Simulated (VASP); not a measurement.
The system is Tl3F2.

```xyz
5
Lattice="1.8994 1.0966 8.8046 -1.8994 1.0966 8.8046 0.0000 -2.1932 8.8046" Properties=species:S:1:pos:R:3 pbc="T T T"
Tl    0.0000    0.0000    0.0000
Tl    0.0000    0.0000    5.5337
Tl    0.0000    0.0000   20.8800
F     0.0000    0.0000   10.5655
F     0.0000    0.0000   15.8482
```

- Program: VASP 6.6.1
- Task: relaxation of cell and atoms
- Functional: PBE
- Potentials or basis: VASP PAW PBE potentials, release 64 (Tl_d, F)
- Cutoff: 600 eV
- k mesh: 6 × 6 × 6
- Occupations: gaussian, width 0.1 eV
- Spin: no spin polarisation

At the start: pressure 4.6 GPa; volume 22.01 Å³/atom.

**Question.** Where does the relaxation end?

**Answer.** Over 10 steps the energy falls by 95.9 meV/atom and the volume is 23.66 Å³/atom (+7.5 %); space group R-3m (No. 166, to 0.1 Å) before and after.

The path:
```csv
step,energy change (eV),largest force (eV/Å),pressure (GPa),volume (Å³)
1,0.0000,0.5282,4.62,110.03
2,-0.2376,0.3636,0.74,120.44
3,-0.2682,0.3122,-0.83,126.92
4,-0.3165,0.2897,-0.78,126.08
5,-0.4250,0.2277,-0.55,123.37
6,-0.4372,0.2771,0.75,117.15
7,-0.4700,0.1674,-0.01,120.22
8,-0.4783,0.0669,-0.16,120.03
9,-0.4793,0.0155,-0.23,119.94
10,-0.4796,0.0197,0.22,118.31
```

Final structure:
```
Tl F
1.0
     1.82434    1.05329   10.26160
    -1.82434    1.05329   10.26160
     0.00000   -2.10657   10.26160
Tl F
3 2
Direct
  0.00000 0.00000 0.00000
  0.21535 0.21535 0.21535
  0.78465 0.78465 0.78465
  0.39279 0.39279 0.39279
  0.60721 0.60721 0.60721
```

Caveat: a cell axis changed by over 15 % at a fixed basis, so the end point is rough.

Cost: the PBE cell relaxation behind this (5 atoms in its input) needed 34 min on one MPI rank of Intel Xeon 6975P-C (Granite Rapids). Command: `mpirun -np 1 vasp_std > vasp.out`. The host was shared, so the time is rough.
